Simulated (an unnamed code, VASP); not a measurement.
**One calculation of Ta6N6O, two programs**

```
Ta N O
1.0
     5.18734    0.00000    0.00000
    -2.59367    4.49237    0.00000
     0.00000    0.00000    5.80954
Ta N O
6 6 1
Direct
  0.00010 0.00468 0.98949
  0.33985 0.65877 0.24953
  0.66031 0.31900 0.24954
  0.00006 0.00465 0.50959
  0.32939 0.66713 0.74954
  0.67077 0.33782 0.74954
  0.40398 0.00735 0.99243
  0.59621 0.60349 0.99238
  0.00009 0.38832 0.99581
  0.40397 0.00734 0.50668
  0.59615 0.60342 0.50663
  0.00008 0.38831 0.50328
  0.00008 0.74798 0.24954
```

Alike in both runs: functional PBEsol; k mesh 4 × 4 × 3; occupations fermi-dirac, width 0.5 eV; no spin polarisation.

The unnamed code relaxed the structure, and its values are those at the end. VASP's run is a single point on that final structure, the one shown.

|  | VASP | unnamed code |
| --- | --- | --- |
| version | VASP 6.6.1 | unnamed code |
| potentials or method | VASP PAW PBE potentials, release 64 (Ta_pv, N, O) | plane-wave PAW DFT |
| plane-wave cutoff (eV) | 520 | 420 |
| valence electrons in the cell | 102 | 114 |

|  | VASP | unnamed code | unnamed code less VASP |
| --- | --- | --- | --- |
| rms of the force components (eV/Å) | 0.023 | 0.004 | -0.0183 |

VASP's potentials were made for PBE, not for PBEsol, and the unnamed code warns of the same on its side. The functional is the same, so the differences come from potentials, cutoffs and numerics. VASP's potentials hold 102 valence electrons a cell and the unnamed code's 114, so a difference there can come from the potentials and not from the codes.

Spin-orbit coupling is off throughout.

Cost of the runs:

- unnamed code: 10 s of wall time on 4 threads of an Intel Xeon 6975P-C (Granite Rapids), started by `dft run input.yaml --threads 4 --pin off --max-ram 9420MiB --backend cpu --events-out ev --progress --plain --runs-dir out`.

Each run was timed once on a host shared with other jobs, which can slow it. The unnamed code's time covers its whole relaxation, of 5 steps. The unnamed code was a development build.
